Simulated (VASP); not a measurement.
BiP:

```
Bi P
1.0
     3.85036    0.00000    0.00000
    -1.92518    3.33451    0.00000
     0.00000    0.00000    3.74393
Bi P
1 1
Cartesian
  0.0000 0.0000 0.0000
  1.9252 1.1115 1.8720
```

Base run:

- Program: VASP 6.6.1
- Functional: PBEsol
- Potentials or basis: VASP PAW PBE potentials, release 64 (Bi_d, P)
- Cutoff: 520 eV
- k mesh: 10 × 10 × 8
- Occupations: fermi-dirac, width 0.001 eV
- Spin: no spin polarisation

Its results: band gap on the k mesh zero (bands 10 and 11 overlap by 3.09 eV); pressure -0.1 GPa.

Q: The run is repeated on the same cell with these changes: occupations from fermi-dirac, width 0.001 eV to gaussian, width 0.05 eV; dispersion from none to D3(BJ). What comes out?

A: Band gap on the k mesh zero (bands 10 and 11 overlap by 3.09 eV); pressure -3.0 GPa.

Caveats: the PAW data sets were made with another functional, which shifts forces and pressure a little; spin-orbit coupling is left out, which moves the levels of the heavy elements; three body term missing (at least some runs).

Wall times with 2 atoms in the input: PBEsol single point, 19 s; PBEsol+D3(BJ) single point, 25 s. They ran on one MPI rank of Intel Xeon 8481C. Launch command: `mpirun -np 1 vasp_std > vasp.out`. Each time covers all that its run computed. The hosts were shared with other jobs.
